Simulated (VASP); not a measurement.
Input of a VASP 6.6.1 run:

File POSCAR:

```
La3Hf
1.0
    5.0451320000      0.0000000000      0.0000000000
    0.0000000000      5.0451320000      0.0000000000
    0.0000000000      0.0000000000      5.0451320000
Hf La
1 3
Direct
    0.0000000000      0.0000000000      0.0000000000
    0.5000000000      0.5000000000      0.0000000000
    0.5000000000      0.0000000000      0.5000000000
    0.0000000000      0.5000000000      0.5000000000
```

Contents of INCAR.step1:

```
PREC = Accurate
ENCUT = 550
ISMEAR = -1
SIGMA = 0.05
LREAL = False
LASPH = True
NELM = 200
GGA = PE
ALGO = Normal
EDIFF = 1E-5
LWAVE = True
LCHARG = False
GGA_COMPAT = False
IBRION = 2
ISIF = 3
EDIFFG = -0.005
NELMIN = 4
NSW = 100
LMAXMIX = 6
```

Contents of INCAR.step2:

```
PREC = Accurate
ENCUT = 550
EDIFF = 1E-7
ISMEAR = -1
SIGMA = 0.05
LREAL = False
LASPH = True
NELM = 200
ALGO = Normal
ISIF = 3
LWAVE = False
LCHARG = False
METAGGA = R2SCAN
LMIXTAU = True
IBRION = 2
NSW = 60
EDIFFG = -0.01
PSTRESS = 300.0
ISTART = 1
GGA_COMPAT = False
NELMIN = 4
LMAXMIX = 6
```

The input KPOINTS:

```
Automatic mesh
0
Gamma
  5 5 5
```

Potentials or basis: VASP PAW PBE potentials, release 64 (Hf_pv, La).

Launch:

```console
$ cat potpaw_PBE.64/Hf_pv/POTCAR potpaw_PBE.64/La/POTCAR > POTCAR
$ cp INCAR.step1 INCAR
$ mpirun -np 1 vasp_std > vasp.out
$ cp INCAR.step2 INCAR
$ mpirun -np 1 vasp_std > vasp.out
```

**Question.** Estimate the relaxed volume.

**Answer.** 21.32 Å³/atom.

**Question.** Predict the band gap on the k mesh.

**Answer.** Zero (an odd number of electrons rules out a gap without spin polarisation).

Final structure:
```cif
data_structure
_symmetry_space_group_name_H-M 'P 1'
_symmetry_Int_Tables_number 1
_cell_length_a 4.4019
_cell_length_b 4.4019
_cell_length_c 4.4019
_cell_angle_alpha 90.000
_cell_angle_beta 90.000
_cell_angle_gamma 90.000
_cell_volume 85.30
loop_
_atom_site_label
_atom_site_type_symbol
_atom_site_fract_x
_atom_site_fract_y
_atom_site_fract_z
_atom_site_occupancy
Hf1 Hf 0.00000 0.00000 0.00000 1
La1 La 0.50000 0.50000 0.00000 1
La2 La 0.50000 0.00000 0.50000 1
La3 La 0.00000 0.50000 0.50000 1
```

Caveat: the cell is relaxed towards a set pressure, so the run minimises the enthalpy, not the energy; the volume moved by over 15 % at a fixed basis, so the end points are rough; the PAW data sets were made with another functional, which shifts forces and pressure a little; spin-orbit coupling is left out, which moves the levels of the heavy elements.

Run time: a run of the r2SCAN cell relaxation behind this (4 atoms in its input) took 24 min (wall time) on one MPI rank of Intel Xeon 6975P-C (Granite Rapids). The host was shared with other jobs.
